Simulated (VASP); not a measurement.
# Ti7Co6 in VASP: single point with PBEsol

Aim: the single point of Ti7Co6 with PBEsol.

All numbers are computed with VASP 6.6.1; they aren't measurements. Logs are shortened: lines on timing, memory, paths and dates and some standing lists are left out, and cuts for length are marked.

### Step 1. The cell of the first run

The cell holds a slab with vacuum, 13 atoms: a = 4.156 Å, b = 4.156 Å, c = 25.179 Å, α = 90.00°, β = 90.00°, γ = 120.00°.

### Step 2. Single point, PBEsol, collinear spin, ferromagnetic start

File INCAR:

```
PREC = Accurate
ENCUT = 520
EDIFF = 1E-6
ISMEAR = 0
SIGMA = 0.1
LREAL = F
LASPH = T
NELM = 150
ALGO = Normal
ISIF = 2
LWAVE = F
LCHARG = F
ISPIN = 2
MAGMOM = 0 0 0 0 0 0 0 0.75 0.75 0.75 0.75 0.75 0.75
LORBIT = 11
LMAXMIX = 4
LDIPOL = T
IDIPOL = 3
DIPOL = 0.5 0.5 0.500
GGA = PS
NBANDS = 85
KPAR = 4
```

File KPOINTS:

```
regular mesh
0
Gamma
  9 9 1
```

File POSCAR:

```
Ti7Co6
1.0
    4.1556612704      0.0000000000      0.0000000000
   -2.0778306352      3.5989082297      0.0000000000
    0.0000000000      0.0000000000     25.1792496564
Ti Co
7 6
Direct
    0.6666666667      0.3333333333      0.3019806525
    0.3333333333      0.6666666667      0.3632453904
    0.0000000000      0.0000000000      0.4331411502
    0.6666666667      0.3333333333      0.5000000023
    0.3333333333      0.6666666667      0.5668588529
    0.0000000000      0.0000000000      0.6367546078
    0.6666666667      0.3333333333      0.6980193460
    0.0000000000      0.0000000000      0.3369168993
    0.6666666667      0.3333333333      0.3966447365
    0.3333333333      0.6666666667      0.4651541038
    0.0000000000      0.0000000000      0.5348458939
    0.6666666667      0.3333333333      0.6033552661
    0.3333333333      0.6666666667      0.6630830983
```

Potentials or basis: VASP PAW PBE potentials, release 64 (Ti_sv, Co).

On the command line:

```
$ cat potpaw_PBE.64/Ti_sv/POTCAR potpaw_PBE.64/Co/POTCAR > POTCAR
$ mpirun -np 4 vasp_std > vasp.out
```

OUTCAR:

```text
PREC = Accurate
   ENCUT = 520
   EDIFF = 1E-6
   ISMEAR = 0
   LREAL = F
   LASPH = T
   NELM = 150
   ISIF = 2
   ISPIN = 2
   LORBIT = 11
   GGA = PS

 ion  position               nearest neighbor table
   1  0.667  0.333  0.302-   9 2.38   8 2.56   8 2.56   8 2.56   2 2.85   2 2.85   2 2.85
   2  0.333  0.667  0.363-   8 2.49   8 2.49   8 2.49   9 2.54   9 2.54   9 2.54  10 2.57   1 2.85
                             1 2.85   1 2.85
   3  0.000  0.000  0.433-   8 2.42  10 2.53  10 2.53  10 2.53  11 2.56   9 2.57   9 2.57   9 2.57

   4  0.667  0.333  0.500-  11 2.55  11 2.55  11 2.55  10 2.55  10 2.55  10 2.55  12 2.60   9 2.60

   5  0.333  0.667  0.567-  13 2.42  11 2.53  11 2.53  11 2.53  10 2.56  12 2.57  12 2.57  12 2.57

   6  0.000  0.000  0.637-  13 2.49  13 2.49  13 2.49  12 2.54  12 2.54  12 2.54  11 2.57   7 2.85
                             7 2.85   7 2.85
   7  0.667  0.333  0.698-  12 2.38  13 2.56  13 2.56  13 2.56   6 2.85   6 2.85   6 2.85
   8  0.000  0.000  0.337-   3 2.42   2 2.49   2 2.49   2 2.49   1 2.56   1 2.56   1 2.56   9 2.83
                             9 2.83   9 2.83
   9  0.667  0.333  0.397-   1 2.38   2 2.54   2 2.54   2 2.54   3 2.57   3 2.57   3 2.57   4 2.60
                             8 2.83   8 2.83   8 2.83  10 2.96  10 2.96  10 2.96
  10  0.333  0.667  0.465-   3 2.53   3 2.53   3 2.53   4 2.55   4 2.55   4 2.55   5 2.56   2 2.57
                             9 2.96   9 2.96   9 2.96  11 2.97  11 2.97  11 2.97
  11  0.000  0.000  0.535-   5 2.53   5 2.53   5 2.53   4 2.55   4 2.55   4 2.55   3 2.56   6 2.57
                            12 2.96  12 2.96  12 2.96  10 2.97  10 2.97  10 2.97
  12  0.667  0.333  0.603-   7 2.38   6 2.54   6 2.54   6 2.54   5 2.57   5 2.57   5 2.57   4 2.60
                            13 2.83  13 2.83  13 2.83  11 2.96  11 2.96  11 2.96
  13  0.333  0.667  0.663-   5 2.42   6 2.49   6 2.49   6 2.49   7 2.56   7 2.56   7 2.56  12 2.83
                            12 2.83  12 2.83

  LATTYP: Found a hexagonal cell.
 ALAT       =     4.1556612704
 C/A-ratio  =     6.0590235869

  Lattice vectors:

 A1 = (   4.1556612704,   0.0000000000,   0.0000000000)
 A2 = (  -2.0778306352,   3.5989082297,   0.0000000000)
 A3 = (   0.0000000000,   0.0000000000,  25.1792496564)

Analysis of symmetry for initial positions (statically):
=====================================================================
 Subroutine PRICEL returns:
 Original cell was already a primitive cell.

 Routine SETGRP: Setting up the symmetry group for a
 hexagonal supercell.

 Subroutine GETGRP returns: Found 12 space group operations
 (whereof  6 operations were pure point group operations)
 out of a pool of 24 trial point group operations.

The static configuration has the point symmetry C_3v.
 The point group associated with its full space group is D_3d.

Analysis of symmetry for dynamics (positions and initial velocities):
=====================================================================
 Subroutine PRICEL returns:
 Original cell was already a primitive cell.

 Routine SETGRP: Setting up the symmetry group for a
 hexagonal supercell.

 Subroutine GETGRP returns: Found 12 space group operations
 (whereof  6 operations were pure point group operations)
 out of a pool of 24 trial point group operations.

The dynamic configuration has the point symmetry C_3v.
 The point group associated with its full space group is D_3d.

Analysis of structural, dynamic, and magnetic symmetry:
=====================================================================
 Subroutine PRICEL returns:
 Original cell was already a primitive cell.

 Routine SETGRP: Setting up the symmetry group for a
 hexagonal supercell.

 Subroutine GETGRP returns: Found 12 space group operations
 (whereof  6 operations were pure point group operations)
 out of a pool of 24 trial point group operations.

The overall configuration has the point symmetry C_3v.
 The point group associated with its full space group is D_3d.

 Subroutine INISYM returns: Found 12 space group operations
 (whereof  6 operations are pure point group operations),
 and found     1 'primitive' translations

----------------------------------------------------------------------------------------

                                     Primitive cell

  volume of cell :     376.5769

  direct lattice vectors                    reciprocal lattice vectors
     4.155661270  0.000000000  0.000000000     0.240635590  0.138931022  0.000000000
    -2.077830635  3.598908230  0.000000000     0.000000000  0.277862045  0.000000000
     0.000000000  0.000000000 25.179249656     0.000000000  0.000000000  0.039715242

  length of vectors
     4.155661270  4.155661270 25.179249656     0.277862045  0.277862045  0.039715242

  position of ions in fractional coordinates (direct lattice)
     0.666666667  0.333333333  0.301980652
     0.333333333  0.666666667  0.363245390
     0.000000000  0.000000000  0.433141150
     0.666666667  0.333333333  0.500000002
     0.333333333  0.666666667  0.566858853
[... 73 lines left out ...]
 SYSTEM =  unknown system
   PREC   = accura    normal or accurate (medium, high low for compatibility)
   ISTART =      0    job   : 0-new  1-cont  2-samecut
   ICHARG =      2    charge: 1-file 2-atom 10-const
   ISPIN  =      2    spin polarized calculation?
   LNONCOLLINEAR =      F non collinear calculations
   LSORBIT =      F    spin-orbit coupling
   LASPH  =      T    aspherical Exc in radial PAW
   ENCUT  =  520.0 eV  38.22 Ry    6.18 a.u.   7.73  7.73 46.82*2*pi/ulx,y,z
   NELM   =    150;   NELMIN=  2; NELMDL= -5     # of ELM steps
   EDIFF  = 0.1E-05   stopping-criterion for ELM
   LREAL  =      F    real-space projection
   EDIFFG = 0.1E-04   stopping-criterion for IOM
   NSW    =      0    number of steps for IOM
   IBRION =     -1    ionic relax: 0-MD 1-quasi-New 2-CG
   NFREE  =      0    steps in history (QN), initial steepest desc. (CG)
   ISIF   =      2    stress and relaxation
   ISYM   =      2    0-nonsym 1-usesym 2-fastsym
   POTIM  = 0.5000    time-step for ionic-motion
   TEBEG  =    0.0;   TEEND  =   0.0 temperature during run
   PSTRESS=    0.0 pullay stress
   NELECT =     138.0000    total number of electrons
   NUPDOWN=      -1.0000    fix difference up-down
   EMIN   =  10.00;   EMAX   =-10.00  energy-range for DOS
   EFERMI =   0.00;   METHOD = LEGACY
   ISMEAR =     0;   SIGMA  =   0.10  broadening in eV -4-tet -1-fermi 0-gaus
   EFERMI_NEDOS =   21; number of points for ismear=-14 and -15
   IALGO  =     38    algorithm
   IMIX   =      4    mixing-type and parameters
     AMIX     =   0.40;   BMIX     =  1.00
     AMIX_MAG =   1.60;   BMIX_MAG =  1.00
  volume/ion in A,a.u.               =      28.97       195.48
  Fermi-wavevector in a.u.,A,eV,Ry     =   1.171521  2.213853 18.673462  1.372461
  Thomas-Fermi vector in A             =   2.307963
   LORBIT       =     11    0 simple, 1 ext, 2 COOP (PROOUT), +10 PAW based schemes
   GGA     = PS    functional components
   LHFCALC =     F    Hartree Fock is set to
   AEXX    =    0.0000 exact exchange contribution
   IVDW    =     0    specifies the selected vdW correction
   LEPSILON=     F    determine dielectric tensor
   LRPA    =     F    only Hartree local field effects (RPA)
 spin polarized calculation
 Gauss-broadening in eV      SIGMA  =   0.10
  energy-cutoff  :      520.00
  volume of cell :      376.58
 maximum number of plane-waves:     10203
 NGX is ok and might be reduce to    32

 dipolmoment           0.000000      0.000000      0.000000 electrons x Angstroem

 number of electron     138.0000007 magnetization       2.8470654

 dipolmoment           0.000000      0.000000     -0.000001 electrons x Angstroem

 Free energy of the ion-electron system (eV)
  ---------------------------------------------------
  ext. energy  EPLUGINS =         0.00000000
  ---------------------------------------------------
  free energy    TOTEN  =      -106.24759161 eV

  energy without entropy =     -106.18080961  energy(sigma->0) =     -106.21420061

 E-fermi :   3.0378     XC(G=0):  -6.6059

 val. band max:        3.0257310880   @ k =   0.1111  -0.0000   0.0000
 cond. band min:       3.0454849332   @ k =   0.4444  -0.0000   0.0000
 fundamental gap:      0.0197538452
 Fermi energy:         3.0377930883

 spin component 1

 k-point     1 :       0.0000    0.0000    0.0000
  band No.  band energies     occupation
      1     -54.2477      1.00000
      2     -54.2477      1.00000
      3     -53.8111      1.00000
      4     -53.7657      1.00000
      5     -53.7443      1.00000
      6     -53.7139      1.00000
[... 997 lines left out ...]
     80       3.7254      0.00000
     81       3.7254      0.00000
 Fermi energy:         3.0377930883

 spin component 2

 k-point     1 :       0.0000    0.0000    0.0000
  band No.  band energies     occupation
      1     -54.1702      1.00000
      2     -54.1702      1.00000
      3     -53.8108      1.00000
      4     -53.7594      1.00000
      5     -53.7307      1.00000
      6     -53.6771      1.00000
[... 997 lines left out ...]
     80       3.9193      0.00000
     81       3.9193      0.00000
 [bands above 81 left out]

------------------------ aborting loop because EDIFF is reached ----------------------------------------

 vacuum level on the upper side and lower side of the slab       (xc-potential included)        -0.000        -0.000

  FORCE on cell =-STRESS in cart. coord.  units (eV):
  Direction    XX          YY          ZZ          XY          YZ          ZX
  --------------------------------------------------------------------------------------
  -------------------------------------------------------------------------------------
  Total       -5.9681978     -5.9681978     -0.5737539      0.0000000      0.0000000      0.0000000
  in kB      -25.3921860    -25.3921860     -2.4410828      0.0000000      0.0000000      0.0000000
  external PRESSURE =     -17.7418183 kB  Pullay stress =       0.0000000 kB

 VOLUME and BASIS-vectors are now :
 -----------------------------------------------------------------------------
  energy-cutoff  :      520.00
  volume of cell :      376.58
      direct lattice vectors                 reciprocal lattice vectors
     4.155661270  0.000000000  0.000000000     0.240635590  0.138931022  0.000000000
    -2.077830635  3.598908230  0.000000000     0.000000000  0.277862045  0.000000000
     0.000000000  0.000000000 25.179249656     0.000000000  0.000000000  0.039715242

 POSITION                                       TOTAL-FORCE (eV/Angst)
 -----------------------------------------------------------------------------------
      2.07783      1.19964      7.60365        -0.000000      0.000000      0.034758
     -0.00000      2.39927      9.14625         0.000000      0.000000      0.041855
      0.00000      0.00000     10.90617        -0.000000     -0.000000      0.013940
      2.07783      1.19964     12.58962         0.000000      0.000000      0.000000
     -0.00000      2.39927     14.27308        -0.000000      0.000000     -0.013940
      0.00000      0.00000     16.03300        -0.000000      0.000000     -0.041855
      2.07783      1.19964     17.57560        -0.000000      0.000000     -0.034758
      0.00000      0.00000      8.48331        -0.000000     -0.000000     -0.011429
      2.07783      1.19964      9.98722         0.000000     -0.000000     -0.011053
     -0.00000      2.39927     11.71223         0.000000      0.000000     -0.001130
      0.00000      0.00000     13.46702         0.000000     -0.000000      0.001130
      2.07783      1.19964     15.19203        -0.000000      0.000000      0.011053
     -0.00000      2.39927     16.69593         0.000000      0.000000      0.011429
 -----------------------------------------------------------------------------------
    total drift:                                0.000000      0.000000     -0.000249

  FREE ENERGIE OF THE ION-ELECTRON SYSTEM (eV)
  ---------------------------------------------------
  free  energy   TOTEN  =      -106.2475916145 eV

  energy  without entropy=     -106.1808096145  energy(sigma->0) =     -106.21420061

 vacuum level on the upper side and lower side of the slab         5.938         5.938

 total charge

# of ion       s       p       d       tot
------------------------------------------
    1        2.247   6.076   1.901  10.224
    2        2.263   6.192   1.905  10.361
    3        2.261   6.202   1.904  10.367
    4        2.258   6.192   1.889  10.339
    5        2.261   6.202   1.904  10.367
    6        2.263   6.192   1.905  10.361
    7        2.247   6.076   1.901  10.224
    8        0.566   0.478   7.341   8.385
    9        0.540   0.516   7.341   8.397
   10        0.545   0.474   7.348   8.367
   11        0.545   0.474   7.348   8.367
   12        0.540   0.516   7.341   8.397
   13        0.566   0.478   7.341   8.385
--------------------------------------------------
tot         19.101  46.068  57.370 122.540

 magnetization (x)

# of ion       s       p       d       tot
------------------------------------------
    1        0.001  -0.001   0.077   0.077
    2        0.000  -0.003   0.045   0.043
    3       -0.002  -0.008  -0.004  -0.014
    4       -0.002  -0.010  -0.001  -0.013
    5       -0.002  -0.008  -0.004  -0.014
    6        0.000  -0.003   0.045   0.043
    7        0.001  -0.001   0.077   0.077
    8        0.007  -0.001  -0.010  -0.004
    9        0.009   0.003   0.655   0.667
   10        0.026  -0.010   0.664   0.681
   11        0.026  -0.010   0.664   0.681
   12        0.009   0.003   0.655   0.667
   13        0.007  -0.001  -0.010  -0.004
--------------------------------------------------
tot          0.079  -0.046   2.853   2.886
```

Run time: 24 min. Hardware: 4 MPI ranks of Intel Xeon Platinum 8259CL at 2.50GHz (Skylake/Cascade Lake), shared host; peak memory 0.97 GiB.

What came out:

```yaml
Free_energy: -106.2476 eV
Largest_force: 0.042 eV/Å
Net_moment: 2.85 μB per cell
Site_moments: Ti +0.08, +0.04, -0.01 (each value once); Co -0.00, +0.67, +0.68 (each value once) μB
Valence_electrons_inside_the_program's_atomic_spheres: Ti 10.22, 10.36, 10.37, 10.34 (each value once); Co 8.38, 8.40, 8.37 (each value once)
```

Forces on the atoms (eV/Å):
```
Ti   0.000  0.000  0.035
Ti   0.000  0.000  0.042
Ti   0.000  0.000  0.014
Ti   0.000  0.000  0.000
Ti   0.000  0.000 -0.014
Ti   0.000  0.000 -0.042
Ti   0.000  0.000 -0.035
Co   0.000  0.000 -0.011
Co   0.000  0.000 -0.011
Co   0.000  0.000 -0.001
Co   0.000  0.000  0.001
Co   0.000  0.000  0.011
Co   0.000  0.000  0.011
```

Caveat: the PAW data sets were made with another functional, which shifts forces and pressure a little.
